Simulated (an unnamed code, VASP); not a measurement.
**AlGa3Sb4 in VASP and in the unnamed code**

```
Al Ga Sb
1.0
    -3.10835    3.10835    6.21684
     3.10835   -3.10835    6.21684
     3.10835    3.10835   -6.21684
Al Ga Sb
1 3 4
Direct
  0.00000 0.00000 0.00000
  0.75000 0.25000 0.50000
  0.50000 0.50000 0.00000
  0.25000 0.75000 0.50000
  0.37541 0.37541 0.50075
  0.12535 0.62459 0.00000
  0.87465 0.87465 0.49925
  0.62459 0.12535 0.00000
```

Alike in both runs: functional PBE; k mesh 8 × 8 × 8; occupations gaussian, width 0.01 eV; no spin polarisation.

The unnamed code relaxed the structure, and its values are those at the end. VASP's run is a single point on that final structure, the one shown.

```csv
,VASP,unnamed code
version,VASP 6.6.1,unnamed code
potentials or method,"VASP PAW PBE potentials, release 64 (Al, Ga_d, Sb), cutoff 520 eV","scalar-relativistic, plane waves, PAW"
valence electrons in the cell,62,102
```

The unnamed code gave:

| Property | Result |
| --- | --- |
| gap on the k mesh at the Fermi level (eV) | 0.09 |
| least direct gap on the mesh (eV) | 0.09 |
| pressure (GPa) | 0.0 |
| rms of the force components (eV/Å) | 0.000 |

Problem. Estimate VASP's values.

Solution. gap on the k mesh at the Fermi level (eV): 0.09; least direct gap on the mesh (eV): 0.09; pressure (GPa): 0.1; rms of the force components (eV/Å): 0.004.

VASP's potentials hold 62 valence electrons a cell and the unnamed code's 102, so a difference there can come from the potentials and not from the codes.

Neither program's run includes spin-orbit coupling.

Time and hardware:

- unnamed code: 5.0 min of wall time on 1 thread of an Intel Xeon Platinum 8259CL (Skylake/Cascade Lake), started by `dft run input.yaml --threads 1 --pin off --max-ram 2560MiB --backend cpu --events-out ev --progress --plain --runs-dir out`.

Each run was timed once on a shared host, so it is rough. The unnamed code's time covers its whole relaxation, of 4 steps. The unnamed code was a development build.
